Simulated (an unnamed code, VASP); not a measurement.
# Two plane-wave programs on WS2

INCAR

```
PREC = Accurate ; ENCUT = 600
EDIFF = 1E-6 ; ISMEAR = -1
SIGMA = 0.05 ; LREAL = F
LASPH = T ; NELM = 150
ALGO = Normal ; ISIF = 3
LWAVE = F ; LCHARG = F
LMAXMIX = 4 ; LDAU = T
LDAUTYPE = 2 ; LDAUL = 2 -1
LDAUU = 5.3 0 ; LDAUJ = 0 0
LDAUPRINT = 1 ; GGA = PE
IBRION = 2 ; NSW = 60
EDIFFG = -0.01
```

Contents of KPOINTS:

```
Automatic mesh
0
Gamma
  10 10 3
```

The input POSCAR:

```
WS2
1.0
    3.1800000000      0.0000000000      0.0000000000
   -1.5900000000      2.7539607840      0.0000000000
    0.0000000000      0.0000000000     12.5000000000
W S
2 4
Direct
    0.6666666667      0.3333333333      0.7500000000
    0.3333333333      0.6666666667      0.2500000000
    0.6666666667      0.3333333333      0.3750000000
    0.3333333333      0.6666666667      0.8750000000
    0.6666666667      0.3333333333      0.1250000000
    0.3333333333      0.6666666667      0.6250000000
```

input.yaml

```yaml
crystal:
  lattice:
    - [3.18, 0.0, 0.0]
    - [-1.59, 2.753960784, 0.0]
    - [0.0, 0.0, 12.5]
  atoms:
    - { symbol: W, position: [0.6666666667, 0.3333333333, 0.75] }
    - { symbol: W, position: [0.3333333333, 0.6666666667, 0.25] }
    - { symbol: S, position: [0.6666666667, 0.3333333333, 0.375] }
    - { symbol: S, position: [0.3333333333, 0.6666666667, 0.875] }
    - { symbol: S, position: [0.6666666667, 0.3333333333, 0.125] }
    - { symbol: S, position: [0.3333333333, 0.6666666667, 0.625] }
hamiltonian:
  xc: pbe
  pseudopotentials: { kind: paw }
  hubbard: { sites: [{ species: W, l: d, u_eff: 5.3 }] }
kpoints:
  mp_grid: { grid: [10, 10, 3] }
scf:
  occupations: { method: fermi_dirac, width: 0.05 }
output:
  forces: true
  stress: true
relax:
  f_tol: 0.01
  max_steps: 40
  cell: { stress_tol: 0.05 }
```

Alike in both runs: task relaxation of cell and atoms; functional PBE; k mesh 10 × 10 × 3; occupations fermi-dirac, width 0.05 eV; no spin polarisation; Hubbard terms W d U = 5.3 eV.

|  | VASP | unnamed code |
| --- | --- | --- |
| version | VASP 6.6.1 | unnamed code |
| potentials or method | VASP PAW PBE potentials, release 64 (W_sv, S) | unnamed-code PAW |
| plane-wave cutoff (eV) | 600 | 420 |
| valence electrons in the cell | 52 | 52 |

The unnamed code gave:

```
relaxed volume (Å³/atom)                                     : 21.81
relaxed cell length with the largest relative difference (Å) : 14.803
```

Problem. What did VASP give for the same quantities?

Solution. Relaxed volume (Å³/atom): 21.35; relaxed cell length with the largest relative difference (Å): 14.287.

The programs project onto different local orbitals, so the same U acts differently, and such runs can settle in different states.

Spin-orbit coupling is off throughout. Noted on VASP's run: the volume moved by over 15 %. Noted on the unnamed code's run: the volume moved by over 15 %; odd divisions of the mesh miss points on the zone boundary, where band edges often lie, so the gap on the mesh can be too wide; the plane-wave basis is chosen anew once the cell has moved, so the energies of steps on either side of that aren't comparable.

Cost of the runs:

|  | VASP | unnamed code |
| --- | --- | --- |
| wall time | not given | 47 s |
| run on | 1 core | 2 threads |
| processor | Intel Xeon Platinum 8259CL (Skylake/Cascade Lake) | Arm Neoverse V1 |
| launch command | `mpirun -np 1 vasp_std > vasp.out` | `dft run input.yaml --threads 2 --pin off --max-ram 5120MiB --backend cpu --events-out ev --progress --plain --runs-dir out` |

Each time is that of a single run on a host shared with other jobs, which can slow it. The unnamed code's time covers its whole relaxation, of 14 steps. The unnamed code was a development build. These times show the scale of the cost.
